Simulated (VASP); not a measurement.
# ZrC (I4/mmm) in VASP: single point with PBE

Aim: the single point of ZrC with PBE.

Everything below comes from runs of VASP 6.6.1. Logs are shortened: lines on timing, memory, paths and dates and some standing lists are left out, and cuts for length are marked.

### Step 1. The cell of the first run

The structure is tetragonal, space group I4/mmm (No. 139). Conventional cell: a = 4.365 Å, b = 4.365 Å, c = 6.422 Å, α = 90.00°, β = 90.00°, γ = 90.00°. Within 3.3 Å of Zr (site symmetry -4m2) lie 8 C at 2.35 to 3.20 Å and 6 Zr at 3.09 to 3.21 Å. C (site symmetry 4mm) has 1 C at 1.48 Å within 2.0 Å.

The cell was generated, and may not be a known phase.

### Step 2. Single point, PBE

Input file INCAR:

```
PREC = Accurate
ENCUT = 600
EDIFF = 1E-6
ISMEAR = 0
SIGMA = 0.2
LREAL = F
LASPH = T
NELM = 120
ALGO = Normal
ISIF = 2
LWAVE = F
LCHARG = F
GGA = PE
NBANDS = 24
GGA_COMPAT = F
```

Input file KPOINTS:

```
Automatic mesh
0
Gamma
  6 6 6
```

Input file POSCAR:

```
ZrC
1.0
   -2.1824689370      2.1824689370      3.2111220987
    2.1824689370     -2.1824689370      3.2111220987
    2.1824689370      2.1824689370     -3.2111220987
Zr C
2 2
Direct
    0.7500000000      0.2500000000      0.5000000000
    0.2500000000      0.7500000000      0.5000000000
    0.3850546716      0.3850546716      0.0000000000
    0.6149453284      0.6149453284      0.0000000000
```

Potentials or basis: VASP PAW PBE potentials, release 64 (Zr_sv, C).

The run is started by

```console
$ cat potpaw_PBE.64/Zr_sv/POTCAR potpaw_PBE.64/C/POTCAR > POTCAR
$ mpirun -np 1 vasp_std > vasp.out
```

OUTCAR:

```text
PREC = Accurate
   ENCUT = 600
   EDIFF = 1E-6
   ISMEAR = 0
   LREAL = F
   LASPH = T
   NELM = 120
   ISIF = 2
   GGA = PE

 ion  position               nearest neighbor table
   1  0.750  0.250  0.500-   3 2.35   4 2.35   3 2.35   4 2.35   2 3.09   2 3.09   2 3.09   2 3.09
                             2 3.21   2 3.21
   2  0.250  0.750  0.500-   3 2.35   4 2.35   3 2.35   4 2.35   1 3.09   1 3.09   1 3.09   1 3.09
                             1 3.21   1 3.21
   3  0.385  0.385  0.000-   4 1.48   2 2.35   1 2.35   2 2.35   1 2.35
   4  0.615  0.615  0.000-   3 1.48   1 2.35   2 2.35   1 2.35   2 2.35

  LATTYP: Found a body centered tetragonal cell.
 ALAT       =     4.3649378740
 C/A-ratio  =     1.4713254536

  Lattice vectors:

 A1 = (  -2.1824689370,   2.1824689370,   3.2111220987)
 A2 = (   2.1824689370,  -2.1824689370,   3.2111220987)
 A3 = (   2.1824689370,   2.1824689370,  -3.2111220987)

Analysis of symmetry for initial positions (statically):
=====================================================================
 Subroutine PRICEL returns:
 Original cell was already a primitive cell.

 Routine SETGRP: Setting up the symmetry group for a
 body centered tetragonal supercell.

 Subroutine GETGRP returns: Found 16 space group operations
 (whereof 16 operations were pure point group operations)
 out of a pool of 16 trial point group operations.

The static configuration has the point symmetry D_4h.

Analysis of symmetry for dynamics (positions and initial velocities):
=====================================================================
 Subroutine PRICEL returns:
 Original cell was already a primitive cell.

 Routine SETGRP: Setting up the symmetry group for a
 body centered tetragonal supercell.

 Subroutine GETGRP returns: Found 16 space group operations
 (whereof 16 operations were pure point group operations)
 out of a pool of 16 trial point group operations.

The dynamic configuration has the point symmetry D_4h.

 Subroutine INISYM returns: Found 16 space group operations
 (whereof 16 operations are pure point group operations),
 and found     1 'primitive' translations

----------------------------------------------------------------------------------------

                                     Primitive cell

  volume of cell :      61.1805

  direct lattice vectors                    reciprocal lattice vectors
    -2.182468937  2.182468937  3.211122099     0.000000000  0.229098335  0.155708810
     2.182468937 -2.182468937  3.211122099     0.229098335  0.000000000  0.155708810
     2.182468937  2.182468937 -3.211122099     0.229098335  0.229098335  0.000000000

  length of vectors
     4.453947289  4.453947289  4.453947289     0.277004117  0.277004117  0.323993973

  position of ions in fractional coordinates (direct lattice)
     0.750000000  0.250000000  0.500000000
     0.250000000  0.750000000  0.500000000
     0.385054672  0.385054672  0.000000000
     0.614945328  0.614945328  0.000000000

  ion indices of the primitive-cell ions
   primitive index   ion index
                 1           1
                 2           2
                 3           3
                 4           4

----------------------------------------------------------------------------------------

 KPOINTS: Automatic mesh

Automatic generation of k-mesh.
 Grid dimensions read from file:
 generate k-points for:    6    6    6

 Generating k-lattice:

  Cartesian coordinates                     Fractional coordinates (reciprocal lattice)
     0.000000000  0.038183056  0.025951468     0.166666667  0.000000000  0.000000000
     0.038183056  0.000000000  0.025951468     0.000000000  0.166666667  0.000000000
     0.038183056  0.038183056  0.000000000     0.000000000  0.000000000  0.166666667

  Length of vectors
     0.046167353  0.046167353  0.053998995

  Shift w.r.t. Gamma in fractional coordinates (k-lattice)
     0.000000000  0.000000000  0.000000000

 Subroutine IBZKPT returns following result:
 ===========================================

 Found     30 irreducible k-points:

 Following reciprocal coordinates:
            Coordinates               Weight
  0.000000  0.000000  0.000000      1.000000
  0.166667 -0.000000  0.000000      8.000000
  0.333333  0.000000 -0.000000      8.000000
  0.500000  0.000000 -0.000000      4.000000
  0.166667  0.166667  0.000000      8.000000
  0.333333  0.166667 -0.000000     16.000000
[... 16 lines left out ...]
 -0.333333 -0.333333  0.166667      8.000000
 -0.166667 -0.333333  0.166667      8.000000
 [... further k-points ...]
   k-points           NKPTS =     30   k-points in BZ     NKDIM =     30   number of bands    NBANDS=     24
   number of dos      NEDOS =    301   number of ions     NIONS =      4
   total plane-waves  NPLWV =  46656
   dimension x,y,z NGX =    36 NGY =   36 NGZ =   36
   dimension x,y,z NGXF=    72 NGYF=   72 NGZF=   72
   ions per type =               2   2
   NGX,Y,Z   is equivalent  to a cutoff of  13.44, 13.44, 13.44 a.u.
   NGXF,Y,Z  is equivalent  to a cutoff of  26.87, 26.87, 26.87 a.u.
 SYSTEM =  unknown system
   PREC   = accura    normal or accurate (medium, high low for compatibility)
   ISTART =      0    job   : 0-new  1-cont  2-samecut
   ICHARG =      2    charge: 1-file 2-atom 10-const
   ISPIN  =      1    spin polarized calculation?
   LNONCOLLINEAR =      F non collinear calculations
   LSORBIT =      F    spin-orbit coupling
   LASPH  =      T    aspherical Exc in radial PAW
   ENCUT  =  600.0 eV  44.10 Ry    6.64 a.u.   8.90  8.90  8.90*2*pi/ulx,y,z
   NELM   =    120;   NELMIN=  2; NELMDL= -5     # of ELM steps
   EDIFF  = 0.1E-05   stopping-criterion for ELM
   LREAL  =      F    real-space projection
   EDIFFG = 0.1E-04   stopping-criterion for IOM
   NSW    =      0    number of steps for IOM
   IBRION =     -1    ionic relax: 0-MD 1-quasi-New 2-CG
   NFREE  =      0    steps in history (QN), initial steepest desc. (CG)
   ISIF   =      2    stress and relaxation
   ISYM   =      2    0-nonsym 1-usesym 2-fastsym
   POTIM  = 0.5000    time-step for ionic-motion
   TEBEG  =    0.0;   TEEND  =   0.0 temperature during run
   PSTRESS=    0.0 pullay stress
   NELECT =      32.0000    total number of electrons
   NUPDOWN=      -1.0000    fix difference up-down
   EMIN   =  10.00;   EMAX   =-10.00  energy-range for DOS
   EFERMI =   0.00;   METHOD = LEGACY
   ISMEAR =     0;   SIGMA  =   0.20  broadening in eV -4-tet -1-fermi 0-gaus
   EFERMI_NEDOS =   21; number of points for ismear=-14 and -15
   IALGO  =     38    algorithm
   IMIX   =      4    mixing-type and parameters
     AMIX     =   0.40;   BMIX     =  1.00
     AMIX_MAG =   1.60;   BMIX_MAG =  1.00
  volume/ion in A,a.u.               =      15.30       103.22
  Fermi-wavevector in a.u.,A,eV,Ry     =   1.319027  2.492600 23.671871  1.739833
  Thomas-Fermi vector in A             =   2.448955
   LORBIT       =      0    0 simple, 1 ext, 2 COOP (PROOUT), +10 PAW based schemes
   GGA     = PE    functional components
   LHFCALC =     F    Hartree Fock is set to
   AEXX    =    0.0000 exact exchange contribution
   IVDW    =     0    specifies the selected vdW correction
   LEPSILON=     F    determine dielectric tensor
   LRPA    =     F    only Hartree local field effects (RPA)
 non-spin polarized calculation
 Gauss-broadening in eV      SIGMA  =   0.20
  energy-cutoff  :      600.00
  volume of cell :       61.18
 maximum number of plane-waves:      2084
   NGX = 17   NGY = 17   NGZ = 17

 number of electron      32.0000000 magnetization

 Free energy of the ion-electron system (eV)
  ---------------------------------------------------
  ext. energy  EPLUGINS =         0.00000000
  ---------------------------------------------------
  free energy    TOTEN  =       -34.53087470 eV

  energy without entropy =      -34.46656329  energy(sigma->0) =      -34.49871899

 E-fermi :   8.1596     XC(G=0): -11.1178

 val. band max:        8.1216710226   @ k =   0.5000   0.5000   0.5000
 cond. band min:       8.1745791000   @ k =  -0.3333  -0.3333   0.1667
 fundamental gap:      0.0529080774
 Fermi energy:         8.1595953511

 k-point     1 :       0.0000    0.0000    0.0000
  band No.  band energies     occupation
      1     -40.2925      2.00000
      2     -40.0926      2.00000
      3     -18.6146      2.00000
      4     -18.5313      2.00000
      5     -18.5313      2.00000
      6     -18.2916      2.00000
[... 16 lines left out ...]
     23      13.3051      0.00000
     24      13.3567      0.00000

 k-point     2 :       0.1667   -0.0000    0.0000
  band No.  band energies     occupation
      1     -40.2788      2.00000
      2     -40.1057      2.00000
      3     -18.5985      2.00000
      4     -18.5049      2.00000
      5     -18.4954      2.00000
      6     -18.3197      2.00000
[... 16 lines left out ...]
     23      13.1326      0.00000
     24      13.4580      0.00000

 k-point     3 :       0.3333    0.0000   -0.0000
  band No.  band energies     occupation
      1     -40.2415      2.00000
      2     -40.1416      2.00000
      3     -18.5524      2.00000
      4     -18.4303      2.00000
      5     -18.3948      2.00000
      6     -18.3856      2.00000
[... 16 lines left out ...]
     23      13.7546      0.00000
     24      14.2284      0.00000

 k-point     4 :       0.5000    0.0000   -0.0000
  band No.  band energies     occupation
      1     -40.1913      2.00000
      2     -40.1912      2.00000
      3     -18.4862      2.00000
      4     -18.4753      2.00000
      5     -18.2958      2.00000
      6     -18.2855      2.00000
[... 16 lines left out ...]
     23      14.2122      0.00000
     24      14.5129      0.00000

 k-point     5 :       0.1667    0.1667    0.0000
  band No.  band energies     occupation
      1     -40.2607      2.00000
      2     -40.1227      2.00000
      3     -18.5911      2.00000
      4     -18.5244      2.00000
      5     -18.4139      2.00000
      6     -18.3739      2.00000
[... 16 lines left out ...]
     23      13.0244      0.00000
     24      14.2962      0.00000

 k-point     6 :       0.3333    0.1667   -0.0000
  band No.  band energies     occupation
      1     -40.2241      2.00000
      2     -40.1581      2.00000
      3     -18.6062      2.00000
      4     -18.5179      2.00000
      5     -18.4345      2.00000
      6     -18.3259      2.00000
[... 16 lines left out ...]
     23      13.7550      0.00000
     24      13.8870      0.00000
[... 379 lines left out ...]
 k-point    21 :      -0.3333    0.5000    0.1667
  band No.  band energies     occupation
      1     -40.2030      2.00000
      2     -40.1783      2.00000
      3     -18.7509      2.00000
      4     -18.6361      2.00000
      5     -18.2943      2.00000
      6     -18.2447      2.00000
[... 16 lines left out ...]
     23      13.2978      0.00000
     24      13.7130      0.00000

 k-point    22 :      -0.1667    0.5000    0.1667
  band No.  band energies     occupation
      1     -40.2172      2.00000
      2     -40.1649      2.00000
      3     -18.6633      2.00000
      4     -18.4628      2.00000
      5     -18.4306      2.00000
      6     -18.3025      2.00000
[... 16 lines left out ...]
     23      13.6941      0.00000
     24      14.2422      0.00000

 k-point    23 :      -0.3333   -0.3333    0.1667
  band No.  band energies     occupation
      1     -40.2362      2.00000
      2     -40.1458      2.00000
      3     -18.6937      2.00000
      4     -18.6277      2.00000
      5     -18.4099      2.00000
      6     -18.2805      2.00000
[... 16 lines left out ...]
     23      13.0279      0.00000
     24      14.1253      0.00000

 k-point    24 :      -0.1667   -0.3333    0.1667
  band No.  band energies     occupation
      1     -40.2575      2.00000
      2     -40.1256      2.00000
      3     -18.5702      2.00000
      4     -18.5349      2.00000
      5     -18.5287      2.00000
      6     -18.3925      2.00000
[... 16 lines left out ...]
     23      13.1923      0.00000
     24      14.0927      0.00000

 [... further k-points ...]

------------------------ aborting loop because EDIFF is reached ----------------------------------------

  FORCE on cell =-STRESS in cart. coord.  units (eV):
  Direction    XX          YY          ZZ          XY          YZ          ZX
  --------------------------------------------------------------------------------------
  -------------------------------------------------------------------------------------
  Total        0.1312290      0.1312290     -0.0154568      0.0000000      0.0000000      0.0000000
  in kB        3.4365876      3.4365876     -0.4047795      0.0000000      0.0000000      0.0000000
  external PRESSURE =       2.1561319 kB  Pullay stress =       0.0000000 kB

 VOLUME and BASIS-vectors are now :
 -----------------------------------------------------------------------------
  energy-cutoff  :      600.00
  volume of cell :       61.18
      direct lattice vectors                 reciprocal lattice vectors
    -2.182468937  2.182468937  3.211122099     0.000000000  0.229098335  0.155708810
     2.182468937 -2.182468937  3.211122099     0.229098335  0.000000000  0.155708810
     2.182468937  2.182468937 -3.211122099     0.229098335  0.229098335  0.000000000

 POSITION                                       TOTAL-FORCE (eV/Angst)
 -----------------------------------------------------------------------------------
     -0.00000      2.18247      1.60556         0.000000      0.000000     -0.000000
      2.18247     -0.00000      1.60556         0.000000      0.000000     -0.000000
      0.00000      0.00000      2.47292        -0.000000     -0.000000     -0.012458
      0.00000      0.00000      3.94933         0.000000      0.000000      0.012458
 -----------------------------------------------------------------------------------
    total drift:                               -0.000000      0.000000     -0.000000

  FREE ENERGIE OF THE ION-ELECTRON SYSTEM (eV)
  ---------------------------------------------------
  free  energy   TOTEN  =       -34.5308746952 eV

  energy  without entropy=      -34.4665632910  energy(sigma->0) =      -34.49871899
```

It used 49 s of CPU time on 1 thread of Intel Xeon 8481C, on a shared host.

Results:

```
Free energy            : -34.5309 eV
Pressure               : 0.2 GPa
Largest force          : 0.012 eV/Å
Band gap on the k mesh : zero (bands 16 and 17 overlap by 1.71 eV)
```

Forces in eV/Å, atoms in the order of the input:
```
Zr   0.000  0.000  0.000
Zr   0.000  0.000  0.000
C    0.000  0.000 -0.012
C    0.000  0.000  0.012
```

Stress tensor (GPa, compression positive):
```
 0.34  0.00  0.00
 0.00  0.34  0.00
 0.00  0.00 -0.04
```

The gap in the log of VASP goes by the Fermi energy; the results here count the filled bands.